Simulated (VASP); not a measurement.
# Zr3MoS2 (an interface model) in VASP: single point with LDA

Aim: the single point of Zr3MoS2 (an interface model) with LDA.

Everything below comes from runs of VASP 6.6.1. Logs are shortened: lines on timing, memory, paths and dates and some standing lists are left out, and cuts for length are marked.

**1. The cell of the first run**

The cell holds layers of an interface, 6 atoms: a = 3.120 Å, b = 3.120 Å, c = 24.874 Å, α = 90.00°, β = 90.00°, γ = 120.00°.

**2. Single point, LDA**

The input, INCAR:

```
ALGO     = Normal         # electronic algorithm
DIPOL    = 0.5 0.5 0.500
EDIFF    = 1E-6           # SCF threshold, eV
ENCUT    = 400            # plane-wave cutoff, eV
GGA_COMPAT= False        
IDIPOL   = 3            
ISIF     = 2              # what is computed and relaxed
ISMEAR   = 1              # smearing method
LASPH    = True           # aspherical terms in the spheres
LCHARG   = False          # write CHGCAR
LDIPOL   = True         
LREAL    = False          # projectors in reciprocal space
LWAVE    = False          # write WAVECAR
NBANDS   = 40             # bands
NELM     = 120            # most SCF steps
NELMDL   = -8           
PREC     = Accurate       # precision mode
SIGMA    = 0.1            # smearing width, eV
```

The input, KPOINTS:

```
k-points
0
Gamma
  12 12 1
```

The input, POSCAR:

```
Zr3MoS2
1.0
    3.1200740218      0.0000000000      0.0000000000
   -1.5600370109      2.7020633645      0.0000000000
    0.0000000000      0.0000000000     24.8740814772
Zr S Mo
3 2 1
Direct
    0.3333333333      0.6666666667      0.2814174267
    0.6666666667      0.3333333333      0.3780562084
    0.3333333333      0.6666666667      0.4822822429
    0.6666666667      0.3333333333      0.5541291724
    0.6666666667      0.3333333333      0.6832008667
    0.3333333333      0.6666666667      0.6215579846
```

Potentials or basis: VASP PAW LDA potentials, release 64 (Zr_sv, S, Mo_sv).

On the command line:

```bash
> cat potpaw_LDA.64/Zr_sv/POTCAR potpaw_LDA.64/S/POTCAR potpaw_LDA.64/Mo_sv/POTCAR > POTCAR
> mpirun -np 1 vasp_std > vasp.out
```

OUTCAR:

```text
EDIFF = 1E-6
   ENCUT = 400
   ISIF = 2
   ISMEAR = 1
   LASPH = True
   LREAL = False
   NELM = 120
   NELMDL = -8
   PREC = Accurate

 ion  position               nearest neighbor table
   1  0.333  0.667  0.281-   2 3.00   2 3.00   2 3.00
   2  0.667  0.333  0.378-   1 3.00   1 3.00   1 3.00   3 3.16   3 3.16   3 3.16
   3  0.333  0.667  0.482-   4 2.54   4 2.54   4 2.54   2 3.16   2 3.16   2 3.16   6 3.46
   4  0.667  0.333  0.554-   6 2.46   6 2.46   6 2.46   3 2.54   3 2.54   3 2.54
   5  0.667  0.333  0.683-   6 2.37   6 2.37   6 2.37
   6  0.333  0.667  0.622-   5 2.37   5 2.37   5 2.37   4 2.46   4 2.46   4 2.46   3 3.46

  LATTYP: Found a hexagonal cell.
 ALAT       =     3.1200740218
 C/A-ratio  =     7.9722728703

  Lattice vectors:

 A1 = (   3.1200740218,   0.0000000000,   0.0000000000)
 A2 = (  -1.5600370109,   2.7020633645,   0.0000000000)
 A3 = (   0.0000000000,   0.0000000000,  24.8740814772)

Analysis of symmetry for initial positions (statically):
=====================================================================
 Subroutine PRICEL returns:
 Original cell was already a primitive cell.

 Routine SETGRP: Setting up the symmetry group for a
 hexagonal supercell.

 Subroutine GETGRP returns: Found  6 space group operations
 (whereof  6 operations were pure point group operations)
 out of a pool of 24 trial point group operations.

The static configuration has the point symmetry C_3v.

Analysis of symmetry for dynamics (positions and initial velocities):
=====================================================================
 Subroutine PRICEL returns:
 Original cell was already a primitive cell.

 Routine SETGRP: Setting up the symmetry group for a
 hexagonal supercell.

 Subroutine GETGRP returns: Found  6 space group operations
 (whereof  6 operations were pure point group operations)
 out of a pool of 24 trial point group operations.

The dynamic configuration has the point symmetry C_3v.

 Subroutine INISYM returns: Found  6 space group operations
 (whereof  6 operations are pure point group operations),
 and found     1 'primitive' translations

----------------------------------------------------------------------------------------

                                     Primitive cell

  volume of cell :     209.7044

  direct lattice vectors                    reciprocal lattice vectors
     3.120074022  0.000000000  0.000000000     0.320505217  0.185043773  0.000000000
    -1.560037011  2.702063364  0.000000000     0.000000000  0.370087546  0.000000000
     0.000000000  0.000000000 24.874081477     0.000000000  0.000000000  0.040202490

  length of vectors
     3.120074022  3.120074022 24.874081477     0.370087546  0.370087546  0.040202490

  position of ions in fractional coordinates (direct lattice)
     0.333333333  0.666666667  0.281417427
     0.666666667  0.333333333  0.378056208
     0.333333333  0.666666667  0.482282243
     0.666666667  0.333333333  0.554129172
     0.666666667  0.333333333  0.683200867
     0.333333333  0.666666667  0.621557985

  ion indices of the primitive-cell ions
   primitive index   ion index
                 1           1
                 2           2
                 3           3
                 4           4
                 5           5
                 6           6

----------------------------------------------------------------------------------------

 KPOINTS: k-points

Automatic generation of k-mesh.
 Grid dimensions read from file:
 generate k-points for:   12   12    1

 Generating k-lattice:

  Cartesian coordinates                     Fractional coordinates (reciprocal lattice)
     0.026708768  0.015420314  0.000000000     0.083333333 -0.000000000  0.000000000
     0.000000000  0.030840629  0.000000000     0.000000000  0.083333333  0.000000000
     0.000000000  0.000000000  0.040202490     0.000000000  0.000000000  1.000000000

  Length of vectors
     0.030840629  0.030840629  0.040202490

  Shift w.r.t. Gamma in fractional coordinates (k-lattice)
     0.000000000  0.000000000  0.000000000

 Subroutine IBZKPT returns following result:
 ===========================================

 Found     19 irreducible k-points:

 Following reciprocal coordinates:
            Coordinates               Weight
  0.000000  0.000000  0.000000      1.000000
  0.083333  0.000000  0.000000      6.000000
  0.166667  0.000000  0.000000      6.000000
  0.250000  0.000000  0.000000      6.000000
  0.333333  0.000000  0.000000      6.000000
  0.416667  0.000000  0.000000      6.000000
[... 11 lines left out ...]
  0.333333  0.250000  0.000000     12.000000
  0.333333  0.333333  0.000000      2.000000
   k-points           NKPTS =     19   k-points in BZ     NKDIM =     19   number of bands    NBANDS=     40
   number of dos      NEDOS =    301   number of ions     NIONS =      6
   total plane-waves  NPLWV =  64800
   dimension x,y,z NGX =    20 NGY =   20 NGZ =  162
   dimension x,y,z NGXF=    40 NGYF=   40 NGZF=  324
   ions per type =               3   2   1
   NGX,Y,Z   is equivalent  to a cutoff of  10.66, 10.66, 10.83 a.u.
   NGXF,Y,Z  is equivalent  to a cutoff of  21.31, 21.31, 21.65 a.u.
 SYSTEM =  unknown system
   PREC   = accura    normal or accurate (medium, high low for compatibility)
   ISTART =      0    job   : 0-new  1-cont  2-samecut
   ICHARG =      2    charge: 1-file 2-atom 10-const
   ISPIN  =      1    spin polarized calculation?
   LNONCOLLINEAR =      F non collinear calculations
   LSORBIT =      F    spin-orbit coupling
   LASPH  =      T    aspherical Exc in radial PAW
   ENCUT  =  400.0 eV  29.40 Ry    5.42 a.u.   5.09  5.09 40.56*2*pi/ulx,y,z
   NELM   =    120;   NELMIN=  2; NELMDL= -8     # of ELM steps
   EDIFF  = 0.1E-05   stopping-criterion for ELM
   LREAL  =      F    real-space projection
[... 7 lines left out ...]
   TEBEG  =    0.0;   TEEND  =   0.0 temperature during run
   PSTRESS=    0.0 pullay stress
   NELECT =      62.0000    total number of electrons
   NUPDOWN=      -1.0000    fix difference up-down
   EMIN   =  10.00;   EMAX   =-10.00  energy-range for DOS
   EFERMI =   0.00;   METHOD = LEGACY
   ISMEAR =     1;   SIGMA  =   0.10  broadening in eV -4-tet -1-fermi 0-gaus
   EFERMI_NEDOS =   21; number of points for ismear=-14 and -15
   IALGO  =     38    algorithm
   IMIX   =      4    mixing-type and parameters
     AMIX     =   0.40;   BMIX     =  1.00
     AMIX_MAG =   1.60;   BMIX_MAG =  1.00
  volume/ion in A,a.u.               =      34.95       235.86
  Fermi-wavevector in a.u.,A,eV,Ry     =   1.090610  2.060954 16.183187  1.189431
  Thomas-Fermi vector in A             =   2.226838
   LORBIT       =      0    0 simple, 1 ext, 2 COOP (PROOUT), +10 PAW based schemes
   GGA     = CA    functional components
   LHFCALC =     F    Hartree Fock is set to
   AEXX    =    0.0000 exact exchange contribution
   IVDW    =     0    specifies the selected vdW correction
   LEPSILON=     F    determine dielectric tensor
   LRPA    =     F    only Hartree local field effects (RPA)
 non-spin polarized calculation
 Methfessel and Paxton  Order N= 1 SIGMA  =   0.10
  energy-cutoff  :      400.00
  volume of cell :      209.70
 maximum number of plane-waves:      3847
   NGX = 11   NGY = 11   NGZ = 81

 dipolmoment           0.000000      0.000000     -0.073119 electrons x Angstroem

 number of electron      61.9999999 magnetization

 dipolmoment           0.000000      0.000000      0.013154 electrons x Angstroem

 Free energy of the ion-electron system (eV)
  ---------------------------------------------------
  ext. energy  EPLUGINS =         0.00000000
  ---------------------------------------------------
  free energy    TOTEN  =       -51.77872667 eV

  energy without entropy =      -51.77836371  energy(sigma->0) =      -51.77860568

 E-fermi :   2.9601     XC(G=0):  -6.7694

 val. band max:        2.9510650416   @ k =   0.1667   0.0000   0.0000
 cond. band min:       2.9688314114   @ k =   0.2500   0.0833   0.0000
 fundamental gap:      0.0177663698
 Fermi energy:         2.9601440642

 k-point     1 :       0.0000    0.0000    0.0000
  band No.  band energies     occupation
      1     -58.6010      2.00000
      2     -45.5141      2.00000
      3     -45.3155      2.00000
      4     -45.0093      2.00000
      5     -33.0707      2.00000
      6     -32.6763      2.00000
[... 32 lines left out ...]
     39       4.6149     -0.00000
     40       4.9354     -0.00000

 k-point     2 :       0.0833    0.0000    0.0000
  band No.  band energies     occupation
      1     -58.5976      2.00000
      2     -45.5046      2.00000
      3     -45.3060      2.00000
      4     -45.0015      2.00000
      5     -33.0643      2.00000
      6     -32.7082      2.00000
[... 32 lines left out ...]
     39       4.6269     -0.00000
     40       4.7986     -0.00000

 k-point     3 :       0.1667    0.0000    0.0000
  band No.  band energies     occupation
      1     -58.5884      2.00000
      2     -45.4788      2.00000
      3     -45.2799      2.00000
      4     -44.9800      2.00000
      5     -33.0471      2.00000
      6     -32.7952      2.00000
[... 32 lines left out ...]
     39       4.6995     -0.00000
     40       4.9225     -0.00000

 k-point     4 :       0.2500    0.0000    0.0000
  band No.  band energies     occupation
      1     -58.5758      2.00000
      2     -45.4432      2.00000
      3     -45.2439      2.00000
      4     -44.9505      2.00000
      5     -33.0235      2.00000
      6     -32.9122      2.00000
[... 32 lines left out ...]
     39       5.1196      0.00000
     40       5.3960      0.00000
[... 557 lines left out ...]
     39       5.7207      0.00000
     40       6.1202      0.00000

 k-point    18 :       0.3333    0.2500    0.0000
  band No.  band energies     occupation
      1     -58.5460      2.00000
      2     -45.3579      2.00000
      3     -45.1572      2.00000
      4     -44.8803      2.00000
      5     -33.0602      2.00000
      6     -32.9671      2.00000
[... 32 lines left out ...]
     39       6.1532      0.00000
     40       6.7025      0.00000

 k-point    19 :       0.3333    0.3333    0.0000
  band No.  band energies     occupation
      1     -58.5443      2.00000
      2     -45.3531      2.00000
      3     -45.1522      2.00000
      4     -44.8763      2.00000
      5     -33.0240      2.00000
      6     -32.9751      2.00000
[... 32 lines left out ...]
     39       6.4504      0.00000
     40       6.8171      0.00000

------------------------ aborting loop because EDIFF is reached ----------------------------------------

 vacuum level on the upper side and lower side of the slab       (xc-potential included)        -0.093        -0.389

  FORCE on cell =-STRESS in cart. coord.  units (eV):
  Direction    XX          YY          ZZ          XY          YZ          ZX
  --------------------------------------------------------------------------------------
  -------------------------------------------------------------------------------------
  Total        2.6800124      2.6800124      0.0083313     -0.0000000      0.0000000      0.0000000
  in kB       20.4757539     20.4757539      0.0636525     -0.0000000      0.0000000      0.0000000
  external PRESSURE =      13.6717201 kB  Pullay stress =       0.0000000 kB

 VOLUME and BASIS-vectors are now :
 -----------------------------------------------------------------------------
  energy-cutoff  :      400.00
  volume of cell :      209.70
      direct lattice vectors                 reciprocal lattice vectors
     3.120074022  0.000000000  0.000000000     0.320505217  0.185043773  0.000000000
    -1.560037011  2.702063364  0.000000000     0.000000000  0.370087546  0.000000000
     0.000000000  0.000000000 24.874081477     0.000000000  0.000000000  0.040202490

 POSITION                                       TOTAL-FORCE (eV/Angst)
 -----------------------------------------------------------------------------------
     -0.00000      1.80138      7.00000         0.000000      0.000000     -0.012297
      1.56004      0.90069      9.40380        -0.000000     -0.000000     -0.001962
     -0.00000      1.80138     11.99633        -0.000000      0.000000     -0.013254
      1.56004      0.90069     13.78345         0.000000     -0.000000     -0.014786
      1.56004      0.90069     16.99399         0.000000     -0.000000      0.017487
     -0.00000      1.80138     15.46068        -0.000000      0.000000      0.024813
 -----------------------------------------------------------------------------------
    total drift:                                0.000001     -0.000001      0.000847

  FREE ENERGIE OF THE ION-ELECTRON SYSTEM (eV)
  ---------------------------------------------------
  free  energy   TOTEN  =       -51.7787266708 eV

  energy  without entropy=      -51.7783637128  energy(sigma->0) =      -51.77860568

 vacuum level on the upper side and lower side of the slab         7.664         7.354
```

Run time: 8.8 min. Hardware: 1 thread of Intel Xeon (Emerald Rapids), shared host; peak memory 0.26 GiB.

Results:

```
Free energy            : -51.7787 eV
Largest force          : 0.025 eV/Å
Band gap on the k mesh : zero (bands 31 and 32 overlap by 0.91 eV)
```

Forces on the atoms (eV/Å):
```
Zr   0.000  0.000 -0.012
Zr   0.000  0.000 -0.002
Zr   0.000  0.000 -0.013
S    0.000  0.000 -0.015
S    0.000  0.000  0.017
Mo   0.000  0.000  0.025
```
